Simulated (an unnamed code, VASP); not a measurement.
Two plane-wave programs on Al2InAs3

```
Al In As
1.0
    -2.07534    2.07534    8.81253
     2.07534   -2.07534    8.81253
     2.07534    2.07534   -8.81253
Al In As
2 1 3
Direct
  0.82934 0.82934 0.00000
  0.17066 0.17066 0.00000
  0.50000 0.50000 0.00000
  0.40731 0.90731 0.50000
  0.09269 0.59269 0.50000
  0.75000 0.25000 0.50000
```

Alike in both runs: functional PBE; k mesh 6 × 6 × 6; occupations gaussian, width 0.1 eV; no spin polarisation.

The unnamed code relaxed the structure, and its values are those at the end. VASP's run is a single point on that final structure, the one shown.

```csv
,VASP,unnamed code
version,VASP 6.6.1,unnamed code
potentials or method,"VASP PAW PBE potentials, release 64 (Al, In_d, As)","scalar-relativistic, plane waves, PAW"
plane-wave cutoff (eV),520,420
valence electrons in the cell,34,64
```

```csv
,VASP,unnamed code,unnamed code less VASP
gap on the k mesh at the Fermi level (eV),0.86,0.85,-0.003
least direct gap on the mesh (eV),0.86,0.85,-0.003
pressure (GPa),0.2,0.1,-0.11
```

The functional is the same, so the differences come from potentials, cutoffs and numerics. VASP's potentials hold 34 valence electrons a cell and the unnamed code's 64, so a difference there can come from the potentials and not from the codes.

Time and hardware:

|  | unnamed code | VASP |
| --- | --- | --- |
| wall time | 29 s | not given |
| run on | 1 thread | 1 core |
| processor | AMD EPYC 9R45 (Zen 5) | AMD EPYC 9R45 (Zen 5) |
| launch command | `dft run input.yaml --threads 1 --pin off --max-ram 2560MiB --backend cpu --events-out ev --progress --plain --runs-dir out` | `mpirun -np 1 vasp_std > vasp.out` |

Each run was timed once on a shared host, so it is rough. The unnamed code's time covers its whole relaxation, of 5 steps. The unnamed code was a development build. These times show the scale of the cost.
